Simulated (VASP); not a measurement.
# MoH3 (P1) in VASP: notebook

Runs on MoH3. Level: PBE. Tasks: single point.

Program: VASP 6.6.1. These are calculated values, not measurements. Logs are shortened: lines on timing, memory, paths and dates and some standing lists are left out, and cuts for length are marked.

### 1 The cell of the first run

The typed cell holds 8 atoms: a = 2.984 Å, b = 4.365 Å, c = 4.689 Å, α = 115.18°, β = 95.48°, γ = 90.61°.

### 2 Single point, PBE

Contents of INCAR:

```
SYSTEM = MoH3
PREC = Accurate ; ENCUT = 520
EDIFF = 1E-7 ; ISMEAR = 0
SIGMA = 0.1 ; LREAL = .False.
LASPH = .True. ; NELM = 60
ALGO = Normal ; ISIF = 2
LWAVE = .False. ; LCHARG = .False.
GGA = PE ; NBANDS = 27
```

Contents of KPOINTS:

```
regular mesh
0
Gamma
  10 8 8
  0 0 0
```

Contents of POSCAR:

```
MoH3
1.0
    2.9835826180      0.0019994709     -0.0040312689
   -0.0496579069      4.3650815413     -0.0061827223
   -0.4408594364     -1.9943272110      4.2211002653
H Mo
6 2
Direct
    0.1017889032      0.3790631206      0.0785390139
    0.1049552523      0.9152675027      0.3046723316
    0.7660246416      0.6378121153      0.6953551242
    0.4061257087      0.7587018462      0.9674326430
    0.7057801917      0.0717269676      0.6925486460
    0.5726542901      0.2426999015      0.3021375581
    0.2317340926      0.3369854180      0.6550002218
    0.6109369196      0.6577431276      0.3043144616
```

Potentials or basis: VASP PAW PBE potentials, release 64 (H, Mo_sv).

Run with:

```bash
$ cat potpaw_PBE.64/H/POTCAR potpaw_PBE.64/Mo_sv/POTCAR > POTCAR
$ mpirun -np 1 vasp_std > vasp.out
```

OUTCAR:

```text
SYSTEM = MoH3
   PREC = Accurate
   ENCUT = 520
   EDIFF = 1E-7
   ISMEAR = 0
   LREAL = .False.
   LASPH = .True.
   NELM = 60
   ISIF = 2
   GGA = PE

 ion  position               nearest neighbor table
   1  0.102  0.379  0.079-   8 1.86   7 1.99   8 2.00
   2  0.105  0.915  0.305-   8 1.84   7 1.88   8 1.89
   3  0.766  0.638  0.695-   8 1.89   7 1.89   7 2.00
   4  0.406  0.759  0.967-   7 1.83   8 1.86
   5  0.706  0.072  0.693-   7 1.88   8 1.94   7 2.01
   6  0.573  0.243  0.302-   8 1.81   7 1.92
   7  0.232  0.337  0.655-   4 1.83   2 1.88   5 1.88   3 1.89   6 1.92   1 1.99   3 2.00   5 2.01
                             8 2.86   8 2.87   8 3.01   8 3.09   8 3.17   8 3.49
   8  0.611  0.658  0.304-   6 1.81   2 1.84   1 1.86   4 1.86   3 1.89   2 1.89   5 1.94   1 2.00
                             7 2.86   7 2.87   7 3.01   7 3.09   7 3.17   7 3.49

  LATTYP: Found a triclinic cell.
 ALAT       =     4.3653683689
 B/A-ratio  =     1.2051956546
 C/A-ratio  =     1.3644897934
 COS(alpha) =     0.0034687838
 COS(beta)  =     0.4032809520
 COS(gamma) =     0.8236708999

  Lattice vectors:

 A1 = (   0.0496579069,  -4.3650815413,   0.0061827223)
 A2 = (  -2.9339247111,  -4.3670810122,   0.0102139912)
 A3 = (   3.4740999613,  -2.3687548594,  -4.2189488119)

Analysis of symmetry for initial positions (statically):
=====================================================================
 Subroutine PRICEL returns:
 Original cell was already a primitive cell.

 Routine SETGRP: Setting up the symmetry group for a
 triclinic supercell.

 Subroutine GETGRP returns: Found  1 space group operations
 (whereof  1 operations were pure point group operations)
 out of a pool of  2 trial point group operations.

The static configuration has the point symmetry C_1 .

Analysis of symmetry for dynamics (positions and initial velocities):
=====================================================================
 Subroutine PRICEL returns:
 Original cell was already a primitive cell.

 Routine SETGRP: Setting up the symmetry group for a
 triclinic supercell.

 Subroutine GETGRP returns: Found  1 space group operations
 (whereof  1 operations were pure point group operations)
 out of a pool of  2 trial point group operations.

The dynamic configuration has the point symmetry C_1 .

 Subroutine INISYM returns: Found  1 space group operations
 (whereof  1 operations are pure point group operations),
 and found     1 'primitive' translations

----------------------------------------------------------------------------------------

                                     Primitive cell

  volume of cell :      54.9293

  direct lattice vectors                    reciprocal lattice vectors
     2.983582618  0.001999471 -0.004031269     0.335214706  0.003865635  0.036836819
    -0.049657907  4.365081541 -0.006182722    -0.000007288  0.229244122  0.108309338
    -0.440859436 -1.994327211  4.221100265     0.000320129  0.000339470  0.237098880

  length of vectors
     2.983586011  4.365368369  4.689284116     0.337254790  0.253542462  0.237099339

  position of ions in fractional coordinates (direct lattice)
     0.101788903  0.379063121  0.078539014
     0.104955252  0.915267503  0.304672332
     0.766024642  0.637812115  0.695355124
     0.406125709  0.758701846  0.967432643
     0.705780192  0.071726968  0.692548646
     0.572654290  0.242699902  0.302137558
     0.231734093  0.336985418  0.655000222
     0.610936920  0.657743128  0.304314462

  ion indices of the primitive-cell ions
   primitive index   ion index
                 1           1
                 2           2
                 3           3
                 4           4
                 5           5
                 6           6
                 7           7
                 8           8

----------------------------------------------------------------------------------------

 KPOINTS: regular mesh

Automatic generation of k-mesh.
 Grid dimensions read from file:
 generate k-points for:   10    8    8

 Generating k-lattice:

  Cartesian coordinates                     Fractional coordinates (reciprocal lattice)
     0.033521471  0.000386564  0.003683682     0.100000000 -0.000000000 -0.000000000
    -0.000000911  0.028655515  0.013538667     0.000000000  0.125000000 -0.000000000
     0.000040016  0.000042434  0.029637360     0.000000000  0.000000000  0.125000000

  Length of vectors
     0.033725479  0.031692808  0.029637417

  Shift w.r.t. Gamma in fractional coordinates (k-lattice)
     0.000000000  0.000000000  0.000000000

 Subroutine IBZKPT returns following result:
 ===========================================

 Found    324 irreducible k-points:

 Following reciprocal coordinates:
            Coordinates               Weight
  0.000000  0.000000  0.000000      1.000000
  0.100000  0.000000  0.000000      2.000000
  0.200000  0.000000  0.000000      2.000000
  0.300000  0.000000  0.000000      2.000000
  0.400000  0.000000 -0.000000      2.000000
  0.500000  0.000000  0.000000      1.000000
[... 16 lines left out ...]
 -0.400000  0.250000 -0.000000      2.000000
 -0.300000  0.250000  0.000000      2.000000
 [... further k-points ...]
   k-points           NKPTS =    324   k-points in BZ     NKDIM =    324   number of bands    NBANDS=     27
   number of dos      NEDOS =    301   number of ions     NIONS =      8
   total plane-waves  NPLWV =  27648
   dimension x,y,z NGX =    24 NGY =   32 NGZ =   36
   dimension x,y,z NGXF=    48 NGYF=   64 NGZF=   72
   ions per type =               6   2
   NGX,Y,Z   is equivalent  to a cutoff of  13.37, 12.19, 12.76 a.u.
   NGXF,Y,Z  is equivalent  to a cutoff of  26.75, 24.37, 25.53 a.u.
 SYSTEM =  MoH3
   PREC   = accura    normal or accurate (medium, high low for compatibility)
   ISTART =      0    job   : 0-new  1-cont  2-samecut
   ICHARG =      2    charge: 1-file 2-atom 10-const
   ISPIN  =      1    spin polarized calculation?
   LNONCOLLINEAR =      F non collinear calculations
   LSORBIT =      F    spin-orbit coupling
   LASPH  =      T    aspherical Exc in radial PAW
   ENCUT  =  520.0 eV  38.22 Ry    6.18 a.u.   5.55  8.12  8.72*2*pi/ulx,y,z
   NELM   =     60;   NELMIN=  2; NELMDL= -5     # of ELM steps
   EDIFF  = 0.1E-06   stopping-criterion for ELM
   LREAL  =      F    real-space projection
   EDIFFG = 0.1E-05   stopping-criterion for IOM
   NSW    =      0    number of steps for IOM
   IBRION =     -1    ionic relax: 0-MD 1-quasi-New 2-CG
   NFREE  =      0    steps in history (QN), initial steepest desc. (CG)
   ISIF   =      2    stress and relaxation
   ISYM   =      2    0-nonsym 1-usesym 2-fastsym
   POTIM  = 0.5000    time-step for ionic-motion
   TEBEG  =    0.0;   TEEND  =   0.0 temperature during run
   PSTRESS=    0.0 pullay stress
   NELECT =      34.0000    total number of electrons
   NUPDOWN=      -1.0000    fix difference up-down
   EMIN   =  10.00;   EMAX   =-10.00  energy-range for DOS
   EFERMI =   0.00;   METHOD = LEGACY
   ISMEAR =     0;   SIGMA  =   0.10  broadening in eV -4-tet -1-fermi 0-gaus
   EFERMI_NEDOS =   21; number of points for ismear=-14 and -15
   IALGO  =     38    algorithm
   IMIX   =      4    mixing-type and parameters
     AMIX     =   0.40;   BMIX     =  1.00
     AMIX_MAG =   1.60;   BMIX_MAG =  1.00
  volume/ion in A,a.u.               =       6.87        46.34
  Fermi-wavevector in a.u.,A,eV,Ry     =   1.395189  2.636525 26.484454  1.946552
  Thomas-Fermi vector in A             =   2.518665
   LORBIT       =      0    0 simple, 1 ext, 2 COOP (PROOUT), +10 PAW based schemes
   GGA     = PE    functional components
   LHFCALC =     F    Hartree Fock is set to
   AEXX    =    0.0000 exact exchange contribution
   IVDW    =     0    specifies the selected vdW correction
   LEPSILON=     F    determine dielectric tensor
   LRPA    =     F    only Hartree local field effects (RPA)
 non-spin polarized calculation
 Gauss-broadening in eV      SIGMA  =   0.10
  energy-cutoff  :      520.00
  volume of cell :       54.93
 maximum number of plane-waves:      1497
 NGX is ok and might be reduce to    24

 number of electron      33.9999999 magnetization

 Free energy of the ion-electron system (eV)
  ---------------------------------------------------
  ext. energy  EPLUGINS =         0.00000000
  ---------------------------------------------------
  free energy    TOTEN  =       -40.52995028 eV

  energy without entropy =      -40.51815751  energy(sigma->0) =      -40.52405389

 E-fermi :   7.5422     XC(G=0): -11.6010

 val. band max:        7.5396829535   @ k =  -0.2000   0.1250   0.5000
 cond. band min:       7.5432330818   @ k =   0.2000   0.3750   0.0000
 fundamental gap:      0.0035501283
 Fermi energy:         7.5422155696

 k-point     1 :       0.0000    0.0000    0.0000
  band No.  band energies     occupation
      1     -53.8407      2.00000
      2     -53.7259      2.00000
      3     -28.2023      2.00000
      4     -28.0901      2.00000
      5     -27.7891      2.00000
      6     -27.7457      2.00000
[... 19 lines left out ...]
     26      16.0666      0.00000
     27      18.2844      0.00000

 k-point     2 :       0.1000    0.0000    0.0000
  band No.  band energies     occupation
      1     -53.8347      2.00000
      2     -53.7238      2.00000
      3     -28.1932      2.00000
      4     -28.0774      2.00000
      5     -27.8068      2.00000
      6     -27.7626      2.00000
[... 19 lines left out ...]
     26      15.9593      0.00000
     27      16.8620      0.00000

 k-point     3 :       0.2000    0.0000    0.0000
  band No.  band energies     occupation
      1     -53.8187      2.00000
      2     -53.7188      2.00000
      3     -28.1704      2.00000
      4     -28.0445      2.00000
      5     -27.8930      2.00000
      6     -27.7808      2.00000
[... 594 lines left out ...]
      1     -53.7760      2.00000
      2     -53.7138      2.00000
      3     -28.2090      2.00000
      4     -28.1467      2.00000
      5     -28.0124      2.00000
      6     -27.8838      2.00000
[... 19 lines left out ...]
     26      15.7252      0.00000
     27      16.3806      0.00000

 k-point    24 :      -0.3000    0.2500    0.0000
  band No.  band energies     occupation
      1     -53.7925      2.00000
      2     -53.7186      2.00000
      3     -28.1797      2.00000
      4     -28.0826      2.00000
      5     -27.9530      2.00000
      6     -27.8982      2.00000
[... 19 lines left out ...]
     26      15.4730      0.00000
     27      16.5628      0.00000

 [... further k-points ...]

------------------------ aborting loop because EDIFF is reached ----------------------------------------

  FORCE on cell =-STRESS in cart. coord.  units (eV):
  Direction    XX          YY          ZZ          XY          YZ          ZX
  --------------------------------------------------------------------------------------
  -------------------------------------------------------------------------------------
  Total        0.0228164      0.0064511      0.0135685      0.0037869      0.0064813      0.0006522
  in kB        0.6655090      0.1881662      0.3957665      0.1104557      0.1890452      0.0190242
  external PRESSURE =       0.4164806 kB  Pullay stress =       0.0000000 kB

 VOLUME and BASIS-vectors are now :
 -----------------------------------------------------------------------------
  energy-cutoff  :      520.00
  volume of cell :       54.93
      direct lattice vectors                 reciprocal lattice vectors
     2.983582618  0.001999471 -0.004031269     0.335214706  0.003865635  0.036836819
    -0.049657907  4.365081541 -0.006182722    -0.000007288  0.229244122  0.108309338
    -0.440859436 -1.994327211  4.221100265     0.000320129  0.000339470  0.237098880

 POSITION                                       TOTAL-FORCE (eV/Angst)
 -----------------------------------------------------------------------------------
      0.25025      1.49821      0.32877        -0.001122     -0.002662     -0.002063
      0.13337      3.38781      1.27997        -0.001740      0.004140     -0.003953
      1.94727      1.39887      2.92813        -0.001406      0.002255      0.008114
      0.74753      1.38323      4.07730        -0.000495      0.006351     -0.002250
      1.79688     -1.06666      2.92003         0.001099     -0.002885      0.003484
      1.56331      0.45799      1.27154         0.000862     -0.006637     -0.002682
      0.38590      0.16515      2.76180        -0.000437     -0.000483     -0.002233
      1.65596      2.26542      1.27801         0.003238     -0.000079      0.001582
 -----------------------------------------------------------------------------------
    total drift:                                0.000036      0.000029     -0.000043

  FREE ENERGIE OF THE ION-ELECTRON SYSTEM (eV)
  ---------------------------------------------------
  free  energy   TOTEN  =       -40.5299502807 eV

  energy  without entropy=      -40.5181575057  energy(sigma->0) =      -40.52405389
```

Wall time 5.2 min (1 thread of Intel Xeon Platinum 8259CL at 2.50GHz (Skylake/Cascade Lake), shared host); peak memory 0.46 GiB.

What came out:

| Item | Value |
| --- | --- |
| Free energy | -40.5300 eV |
| Pressure | 0.0 GPa |
| Largest force | 0.009 eV/Å |
| Band gap on the k mesh | zero (bands 17 and 18 overlap by 1.38 eV) |

Forces in eV/Å, atoms in the order of the input:
```
H   -0.001 -0.003 -0.002
H   -0.002  0.004 -0.004
H   -0.001  0.002  0.008
H    0.000  0.006 -0.002
H    0.001 -0.003  0.003
H    0.001 -0.007 -0.003
Mo   0.000  0.000 -0.002
Mo   0.003  0.000  0.002
```

(Continued in part 2 of 2.)
